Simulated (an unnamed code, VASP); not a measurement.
**C: VASP beside the unnamed code**

Contents of INCAR:

```
PREC = Accurate
ENCUT = 600
EDIFF = 1E-7
ISMEAR = 0
SIGMA = 0.02
LREAL = False
LASPH = True
NELM = 120
ALGO = Normal
ISIF = 3
LWAVE = False
LCHARG = False
IBRION = 2
NSW = 100
EDIFFG = -0.002
GGA_COMPAT = False
NELMIN = 4
```

KPOINTS

```
regular mesh
0
Gamma
  12 12 12
```

POSCAR

```
C
1.0
    0.0000000000      1.7657474434      1.7657474434
    1.7657474434      0.0000000000      1.7657474434
    1.7657474434      1.7657474434      0.0000000000
C
2
Direct
    0.0000000000      0.0000000000      0.0000000000
    0.2500000000      0.2500000000      0.2500000000
```

Input for the unnamed code:

```yaml
crystal:
  lattice:
    - [0.0, 1.7657474434, 1.7657474434]
    - [1.7657474434, 0.0, 1.7657474434]
    - [1.7657474434, 1.7657474434, 0.0]
  atoms:
    - { symbol: C, position: [0.0, 0.0, 0.0] }
    - { symbol: C, position: [0.25, 0.25, 0.25] }
basis:
  ecutwfc: 420
kpoints:
  mp_grid: { grid: [12, 12, 12] }
hamiltonian:
  xc: lda
  pseudopotentials: { kind: paw, paw: { folder: soft_1 } }
scf:
  occupations: { method: gaussian, width: 0.02 }
output:
  forces: true
  stress: true
  eigenvalues: true
relax:
  adjacent_minimum: "off"
  f_tol: 0.002
  max_steps: 80
  cell: { stress_tol: 0.02 }
```

Alike in both runs: task relaxation of cell and atoms; functional LDA; k mesh 12 × 12 × 12; occupations gaussian, width 0.02 eV; no spin polarisation.

```csv
,VASP,unnamed code
version,VASP 6.6.1,unnamed code
potentials or method,"VASP PAW LDA potentials, release 64 (C), cutoff 600 eV","scalar-relativistic, plane waves, PAW"
valence electrons in the cell,8,8
```

```tsv
	VASP	unnamed code	unnamed code less VASP
gap on the k mesh at the Fermi level, each at its own relaxed structure (eV)	4.19	4.20	+0.009
relaxed volume (Å³/atom)	5.52	5.51	-0.011
relaxed cell length with the largest relative difference (Å)	2.499	2.497	-0.0017
```

LDA's correlation is that of Perdew and Zunger in VASP and of Perdew and Wang (1992) in the unnamed code.

Run times:

|  | VASP | unnamed code |
| --- | --- | --- |
| wall time | not given | 1.1 s |
| run on | 1 core | 2 threads |
| processor | Intel Xeon 6975P-C | Intel Xeon Platinum 8488C (Sapphire Rapids) |
| launch command | `mpirun -np 1 vasp_std > vasp.out` | `dft run input.yaml --threads 2 --pin off --max-ram 5120MiB --backend cpu --events-out ev --progress --plain --runs-dir out` |

Each time is that of a single run on a host shared with other jobs, which can slow it. The unnamed code's time covers its whole relaxation, of 2 steps. The unnamed code was a development build. These times show the scale of the cost.
